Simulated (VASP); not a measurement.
ScB2Ir3, 6 atoms in the cell. It takes space group P6/mmm (No. 191, hexagonal). Conventional cell: a = 5.430 Å, b = 5.430 Å, c = 3.044 Å, α = 90.00°, β = 90.00°, γ = 120.00°. Within 4.0 Å of Sc (site symmetry 6/mmm) lie 2 Sc at 3.04 Å and 12 Ir at 3.11 Å and 6 B at 3.13 Å. Within 2.9 Å of B (site symmetry -6m2) lie 6 Ir at 2.18 Å. Within 2.9 Å of Ir (site symmetry mmm) lie 4 B at 2.18 Å and 4 Ir at 2.71 Å. 

```yaml
Program: VASP 6.6.1
Task: single point
Functional: LDA
Potentials_or_basis: VASP PAW LDA potentials, release 64 (Sc_sv, B, Ir)
Cutoff: 500 eV
k_mesh: 5 × 5 × 8
Occupations: methfessel-paxton, width 0.15 eV
Spin: no spin polarisation
Dipole_correction: no
Further_INCAR_settings: ALGO = Normal; EDIFF = 1e-06; NBANDS = 31
```

Potentials or basis: VASP PAW LDA potentials, release 64 (Sc_sv, B, Ir).

The run is started by

```console
$ cat potpaw_LDA.64/Sc_sv/POTCAR potpaw_LDA.64/B/POTCAR potpaw_LDA.64/Ir/POTCAR > POTCAR
$ mpirun -np 1 vasp_std > vasp.out
```

Hardware: 1 thread of Intel Xeon 8259CL, on a shared host.

Question: Estimate the wall time of this run.

Answer: Run time: 110 s on 1 thread of Intel Xeon 8259CL (shared host), peak memory 0.2 GiB. Counts: scf iterations 14, k points 25.
